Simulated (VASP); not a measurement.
# SnO2 (Pnnm) in VASP: notebook

The runs below take SnO2 through single point, with PBEsol.

All numbers are computed with VASP 6.6.1; they aren't measurements. Logs are shortened: lines on timing, memory, paths and dates and some standing lists are left out, and cuts for length are marked.

**1. The cell of the first run**

It takes space group Pnnm (No. 58, orthorhombic). The conventional cell has a = 4.788 Å, b = 4.867 Å, c = 3.241 Å, α = 90.00°, β = 90.00°, γ = 90.00°. Within 2.8 Å of Sn (site symmetry 2/m) lie 6 O at 2.09 to 2.10 Å. O (site symmetry m) has 3 Sn at 2.09 to 2.10 Å and 1 O at 2.65 Å within 2.8 Å.

**2. Single point, PBEsol**

Contents of INCAR:

```
PREC = Accurate
ENCUT = 520
EDIFF = 1E-6
ISMEAR = 0
SIGMA = 0.05
LREAL = F
LASPH = T
NELM = 60
ALGO = Normal
ISIF = 2
LWAVE = F
LCHARG = F
GGA = PS
NBANDS = 35
```

Contents of KPOINTS:

```
regular mesh
0
Gamma
  6 6 8
```

Contents of POSCAR:

```
SnO2
1.0
    4.7880040000      0.0000000000      0.0000000000
    0.0000000000      4.8665820000      0.0000000000
    0.0000000000      0.0000000000      3.2408980000
Sn O
2 4
Direct
    0.5000000000      0.5000000000      0.5000000000
    0.0000000000      0.0000000000      0.0000000000
    0.2918550000      0.3210420000      0.0000000000
    0.7918550000      0.1789580000      0.5000000000
    0.2081450000      0.8210420000      0.5000000000
    0.7081450000      0.6789580000      0.0000000000
```

Potentials or basis: VASP PAW PBE potentials, release 64 (Sn_d, O).

On the command line:

```sh
$ cat potpaw_PBE.64/Sn_d/POTCAR potpaw_PBE.64/O/POTCAR > POTCAR
$ mpirun -np 1 vasp_std > vasp.out
```

OUTCAR:

```text
PREC = Accurate
   ENCUT = 520
   EDIFF = 1E-6
   ISMEAR = 0
   LREAL = F
   LASPH = T
   NELM = 60
   ISIF = 2
   GGA = PS

 ion  position               nearest neighbor table
   1  0.500  0.500  0.500-   3 2.09   6 2.09   3 2.09   6 2.09   5 2.10   4 2.10
   2  0.000  0.000  0.000-   4 2.09   5 2.09   4 2.09   5 2.09   3 2.10   6 2.10
   3  0.292  0.321  0.000-   1 2.09   1 2.09   2 2.10
   4  0.792  0.179  0.500-   2 2.09   2 2.09   1 2.10
   5  0.208  0.821  0.500-   2 2.09   2 2.09   1 2.10
   6  0.708  0.679  0.000-   1 2.09   1 2.09   2 2.10

  LATTYP: Found a simple orthorhombic cell.
 ALAT       =     3.2408980000
 B/A-ratio  =     1.4773695439
 C/A-ratio  =     1.5016152930

  Lattice vectors:

 A1 = (   0.0000000000,   0.0000000000,   3.2408980000)
 A2 = (   4.7880040000,   0.0000000000,   0.0000000000)
 A3 = (   0.0000000000,   4.8665820000,   0.0000000000)

Analysis of symmetry for initial positions (statically):
=====================================================================
 Subroutine PRICEL returns:
 Original cell was already a primitive cell.

 Routine SETGRP: Setting up the symmetry group for a
 simple orthorhombic supercell.

 Subroutine GETGRP returns: Found  8 space group operations
 (whereof  4 operations were pure point group operations)
 out of a pool of  8 trial point group operations.

The static configuration has the point symmetry C_2h.
 The point group associated with its full space group is D_2h.

Analysis of symmetry for dynamics (positions and initial velocities):
=====================================================================
 Subroutine PRICEL returns:
 Original cell was already a primitive cell.

 Routine SETGRP: Setting up the symmetry group for a
 simple orthorhombic supercell.

 Subroutine GETGRP returns: Found  8 space group operations
 (whereof  4 operations were pure point group operations)
 out of a pool of  8 trial point group operations.

The dynamic configuration has the point symmetry C_2h.
 The point group associated with its full space group is D_2h.

 Subroutine INISYM returns: Found  8 space group operations
 (whereof  4 operations are pure point group operations),
 and found     1 'primitive' translations

----------------------------------------------------------------------------------------

                                     Primitive cell

  volume of cell :      75.5169

  direct lattice vectors                    reciprocal lattice vectors
     4.788004000  0.000000000  0.000000000     0.208855298  0.000000000  0.000000000
     0.000000000  4.866582000  0.000000000     0.000000000  0.205483027  0.000000000
     0.000000000  0.000000000  3.240898000     0.000000000  0.000000000  0.308556456

  length of vectors
     4.788004000  4.866582000  3.240898000     0.208855298  0.205483027  0.308556456

  position of ions in fractional coordinates (direct lattice)
     0.500000000  0.500000000  0.500000000
     0.000000000  0.000000000  0.000000000
     0.291855000  0.321042000  0.000000000
     0.791855000  0.178958000  0.500000000
     0.208145000  0.821042000  0.500000000
     0.708145000  0.678958000  0.000000000

  ion indices of the primitive-cell ions
   primitive index   ion index
                 1           1
                 2           2
                 3           3
                 4           4
                 5           5
                 6           6

----------------------------------------------------------------------------------------

 KPOINTS: regular mesh

Automatic generation of k-mesh.
 Grid dimensions read from file:
 generate k-points for:    6    6    8

 Generating k-lattice:

  Cartesian coordinates                     Fractional coordinates (reciprocal lattice)
     0.034809216  0.000000000  0.000000000     0.166666667  0.000000000  0.000000000
     0.000000000  0.034247171  0.000000000     0.000000000  0.166666667  0.000000000
     0.000000000  0.000000000  0.038569557     0.000000000  0.000000000  0.125000000

  Length of vectors
     0.034809216  0.034247171  0.038569557

  Shift w.r.t. Gamma in fractional coordinates (k-lattice)
     0.000000000  0.000000000  0.000000000

 Subroutine IBZKPT returns following result:
 ===========================================

 Found     80 irreducible k-points:

 Following reciprocal coordinates:
            Coordinates               Weight
  0.000000  0.000000  0.000000      1.000000
  0.166667  0.000000  0.000000      2.000000
  0.333333  0.000000  0.000000      2.000000
  0.500000  0.000000  0.000000      1.000000
  0.000000  0.166667  0.000000      2.000000
  0.166667  0.166667  0.000000      4.000000
[... 16 lines left out ...]
  0.333333  0.166667  0.125000      8.000000
  0.500000  0.166667  0.125000      4.000000
 [... further k-points ...]
   k-points           NKPTS =     80   k-points in BZ     NKDIM =     80   number of bands    NBANDS=     35
   number of dos      NEDOS =    301   number of ions     NIONS =      6
   total plane-waves  NPLWV =  31104
   dimension x,y,z NGX =    36 NGY =   36 NGZ =   24
   dimension x,y,z NGXF=    72 NGYF=   72 NGZF=   48
   ions per type =               2   4
   NGX,Y,Z   is equivalent  to a cutoff of  12.50, 12.30, 12.31 a.u.
   NGXF,Y,Z  is equivalent  to a cutoff of  25.00, 24.60, 24.62 a.u.
 SYSTEM =  unknown system
   PREC   = accura    normal or accurate (medium, high low for compatibility)
   ISTART =      0    job   : 0-new  1-cont  2-samecut
   ICHARG =      2    charge: 1-file 2-atom 10-const
   ISPIN  =      1    spin polarized calculation?
   LNONCOLLINEAR =      F non collinear calculations
   LSORBIT =      F    spin-orbit coupling
   LASPH  =      T    aspherical Exc in radial PAW
   ENCUT  =  520.0 eV  38.22 Ry    6.18 a.u.   8.90  9.05  6.03*2*pi/ulx,y,z
   NELM   =     60;   NELMIN=  2; NELMDL= -5     # of ELM steps
   EDIFF  = 0.1E-05   stopping-criterion for ELM
   LREAL  =      F    real-space projection
   EDIFFG = 0.1E-04   stopping-criterion for IOM
   NSW    =      0    number of steps for IOM
   IBRION =     -1    ionic relax: 0-MD 1-quasi-New 2-CG
   NFREE  =      0    steps in history (QN), initial steepest desc. (CG)
   ISIF   =      2    stress and relaxation
   ISYM   =      2    0-nonsym 1-usesym 2-fastsym
   POTIM  = 0.5000    time-step for ionic-motion
   TEBEG  =    0.0;   TEEND  =   0.0 temperature during run
   PSTRESS=    0.0 pullay stress
   NELECT =      52.0000    total number of electrons
   NUPDOWN=      -1.0000    fix difference up-down
   EMIN   =  10.00;   EMAX   =-10.00  energy-range for DOS
   EFERMI =   0.00;   METHOD = LEGACY
   ISMEAR =     0;   SIGMA  =   0.05  broadening in eV -4-tet -1-fermi 0-gaus
   EFERMI_NEDOS =   21; number of points for ismear=-14 and -15
   IALGO  =     38    algorithm
   IMIX   =      4    mixing-type and parameters
     AMIX     =   0.40;   BMIX     =  1.00
     AMIX_MAG =   1.60;   BMIX_MAG =  1.00
  volume/ion in A,a.u.               =      12.59        84.94
  Fermi-wavevector in a.u.,A,eV,Ry     =   1.445644  2.731871 28.434627  2.089886
  Thomas-Fermi vector in A             =   2.563802
   LORBIT       =      0    0 simple, 1 ext, 2 COOP (PROOUT), +10 PAW based schemes
   GGA     = PS    functional components
   LHFCALC =     F    Hartree Fock is set to
   AEXX    =    0.0000 exact exchange contribution
   IVDW    =     0    specifies the selected vdW correction
   LEPSILON=     F    determine dielectric tensor
   LRPA    =     F    only Hartree local field effects (RPA)
 non-spin polarized calculation
 Gauss-broadening in eV      SIGMA  =   0.05
  energy-cutoff  :      520.00
  volume of cell :       75.52
 maximum number of plane-waves:      2064
 NGX is ok and might be reduce to    36

 number of electron      51.9999998 magnetization

 Free energy of the ion-electron system (eV)
  ---------------------------------------------------
  ext. energy  EPLUGINS =         0.00000000
  ---------------------------------------------------
  free energy    TOTEN  =       -39.61920927 eV

  energy without entropy =      -39.61920927  energy(sigma->0) =      -39.61920927

 E-fermi :   5.4955     XC(G=0): -11.2538

 val. band max:        5.2913732790   @ k =   0.0000   0.0000   0.0000
 cond. band min:       6.0102477832   @ k =   0.0000   0.0000   0.0000
 fundamental gap:      0.7188745042
 Fermi energy:         5.4954619828

 k-point     1 :       0.0000    0.0000    0.0000
  band No.  band energies     occupation
      1     -15.5504      2.00000
      2     -14.8883      2.00000
      3     -14.6875      2.00000
      4     -14.6623      2.00000
      5     -14.6588      2.00000
      6     -14.5919      2.00000
[... 27 lines left out ...]
     34      16.9082      0.00000
     35      17.2811      0.00000

 k-point     2 :       0.1667    0.0000    0.0000
  band No.  band energies     occupation
      1     -15.5129      2.00000
      2     -14.9297      2.00000
      3     -14.6865      2.00000
      4     -14.6606      2.00000
      5     -14.6575      2.00000
      6     -14.6206      2.00000
[... 27 lines left out ...]
     34      16.9858      0.00000
     35      17.3395      0.00000

 k-point     3 :       0.3333    0.0000    0.0000
  band No.  band energies     occupation
      1     -15.4048      2.00000
      2     -15.0616      2.00000
      3     -14.6835      2.00000
      4     -14.6594      2.00000
      5     -14.6570      2.00000
      6     -14.6550      2.00000
[... 27 lines left out ...]
     34      17.3669      0.00000
     35      17.5995      0.00000
[... 723 lines left out ...]
 k-point    23 :       0.3333    0.1667    0.1250
  band No.  band energies     occupation
      1     -15.3448      2.00000
      2     -15.0746      2.00000
      3     -14.7807      2.00000
      4     -14.7693      2.00000
      5     -14.6479      2.00000
      6     -14.6137      2.00000
[... 27 lines left out ...]
     34      17.3030      0.00000
     35      17.5170      0.00000

 k-point    24 :       0.5000    0.1667    0.1250
  band No.  band energies     occupation
      1     -15.2207      2.00000
      2     -15.2207      2.00000
      3     -14.7757      2.00000
      4     -14.7757      2.00000
      5     -14.6316      2.00000
      6     -14.6316      2.00000
[... 27 lines left out ...]
     34      17.0895      0.00000
     35      17.6314      0.00000

 [... further k-points ...]

------------------------ aborting loop because EDIFF is reached ----------------------------------------

  FORCE on cell =-STRESS in cart. coord.  units (eV):
  Direction    XX          YY          ZZ          XY          YZ          ZX
  --------------------------------------------------------------------------------------
  -------------------------------------------------------------------------------------
  Total       -2.5462934     -2.6642023     -3.0410521      0.0000000      0.0000000      0.0000000
  in kB      -54.0225551    -56.5241267    -64.5194318      0.0000000      0.0000000      0.0000000
  external PRESSURE =     -58.3553712 kB  Pullay stress =       0.0000000 kB

 VOLUME and BASIS-vectors are now :
 -----------------------------------------------------------------------------
  energy-cutoff  :      520.00
  volume of cell :       75.52
      direct lattice vectors                 reciprocal lattice vectors
     4.788004000  0.000000000  0.000000000     0.208855298  0.000000000  0.000000000
     0.000000000  4.866582000  0.000000000     0.000000000  0.205483027  0.000000000
     0.000000000  0.000000000  3.240898000     0.000000000  0.000000000  0.308556456

 POSITION                                       TOTAL-FORCE (eV/Angst)
 -----------------------------------------------------------------------------------
      2.39400      2.43329      1.62045         0.000000      0.000000      0.000000
      0.00000      0.00000      0.00000         0.000000      0.000000      0.000000
      1.39740      1.56238      0.00000         0.103118     -0.019015      0.000000
      3.79140      0.87091      1.62045         0.103118      0.019015      0.000000
      0.99660      3.99567      1.62045        -0.103118     -0.019015      0.000000
      3.39060      3.30420      0.00000        -0.103118      0.019015     -0.000000
 -----------------------------------------------------------------------------------
    total drift:                                0.000000      0.000000      0.000000

  FREE ENERGIE OF THE ION-ELECTRON SYSTEM (eV)
  ---------------------------------------------------
  free  energy   TOTEN  =       -39.6192092659 eV

  energy  without entropy=      -39.6192092659  energy(sigma->0) =      -39.61920927
```

Wall time 2 min (1 thread of Intel Xeon Platinum 8488C (Sapphire Rapids), shared host); peak memory 0.29 GiB.

Results:

```yaml
Free_energy: -39.6192 eV
Pressure: -5.8 GPa
Largest_force: 0.105 eV/Å
Band_gap_on_the_k_mesh: 0.72 eV
```

Forces in eV/Å, atoms in the order of the input:
```
Sn   0.000  0.000  0.000
Sn   0.000  0.000  0.000
O    0.103 -0.019  0.000
O    0.103  0.019  0.000
O   -0.103 -0.019  0.000
O   -0.103  0.019  0.000
```

Caveat: the cell stands under tension; semilocal functionals underestimate gaps, and a narrow one can read as zero; the PAW data sets were made with another functional, which shifts forces and pressure a little; spin-orbit coupling is left out, which moves the levels of the heavy elements.

**3. Single point, PBEsol**

Contents of INCAR:

```
SYSTEM = SnO2
  ALGO = Normal
  EDIFF = 1E-6
  ENCUT = 520
  GGA = PS
  ISIF = 2
  ISMEAR = 0
  LASPH = .TRUE.
  LCHARG = .FALSE.
  LREAL = .FALSE.
  LWAVE = .FALSE.
  NBANDS = 35
  NELM = 80
  PREC = Accurate
  SIGMA = 0.05
```

Contents of KPOINTS:

```
k-points
0
G
  6 6 8
  0 0 0
```

POSCAR is that of step 2.

Potentials or basis: VASP PAW PBE potentials, release 64 (Sn_d, O).

On the command line:

```sh
$ cat potpaw_PBE.64/Sn_d/POTCAR potpaw_PBE.64/O/POTCAR > POTCAR
$ mpirun -np 1 vasp_std > vasp.out
```

Run time: 1.9 min. Hardware: 1 thread of Intel Xeon Platinum 8488C (Sapphire Rapids), shared host; peak memory 0.29 GiB.

It converged, with:

| Item | Value |
| --- | --- |
| Free energy | -39.6192 eV |
| Pressure | -5.8 GPa |
| Largest force | 0.105 eV/Å |
| Band gap on the k mesh | 0.72 eV |

Forces in eV/Å, atoms in the order of the input:
```
Sn   0.000  0.000  0.000
Sn   0.000  0.000  0.000
O    0.103 -0.019  0.000
O    0.103  0.019  0.000
O   -0.103 -0.019  0.000
O   -0.103  0.019  0.000
```

Stress tensor (GPa, compression positive):
```
-5.40  0.00  0.00
 0.00 -5.65  0.00
 0.00  0.00 -6.45
```

Levels at points of the mesh, in eV from the valence-band top:
| k point | band 23 | band 24 | band 25 | band 26 | band 27 | band 28 | band 29 | band 30 |
| --- | --- | --- | --- | --- | --- | --- | --- | --- |
| (0.00, 0.00, 0.00) | -1.14 | -0.63 | -0.62 | 0.00 | 0.72 | 5.63 | 5.92 | 6.08 |
| (0.50, 0.00, 0.00) | -1.12 | -1.12 | -0.44 | -0.44 | 3.79 | 3.79 | 6.50 | 6.50 |
| (0.00, 0.50, 0.00) | -1.11 | -1.11 | -0.56 | -0.56 | 3.95 | 3.95 | 6.96 | 6.96 |
| (0.50, 0.50, 0.00) | -1.24 | -1.24 | -0.73 | -0.73 | 4.27 | 4.27 | 7.07 | 7.07 |
| (0.00, 0.00, 0.50) | -1.46 | -1.46 | -1.05 | -1.05 | 5.57 | 5.57 | 9.26 | 9.26 |
| (0.50, 0.00, 0.50) | -0.82 | -0.82 | -0.71 | -0.71 | 5.87 | 5.87 | 7.63 | 7.63 |
| (0.00, 0.50, 0.50) | -1.03 | -1.03 | -0.61 | -0.61 | 5.77 | 5.77 | 7.41 | 7.41 |
| (0.50, 0.50, 0.50) | -0.84 | -0.84 | -0.66 | -0.66 | 4.33 | 4.33 | 8.52 | 8.52 |

Caveat: the cell stands under tension; semilocal functionals underestimate gaps, and a narrow one can read as zero; the PAW data sets were made with another functional, which shifts forces and pressure a little; spin-orbit coupling is left out, which moves the levels of the heavy elements.
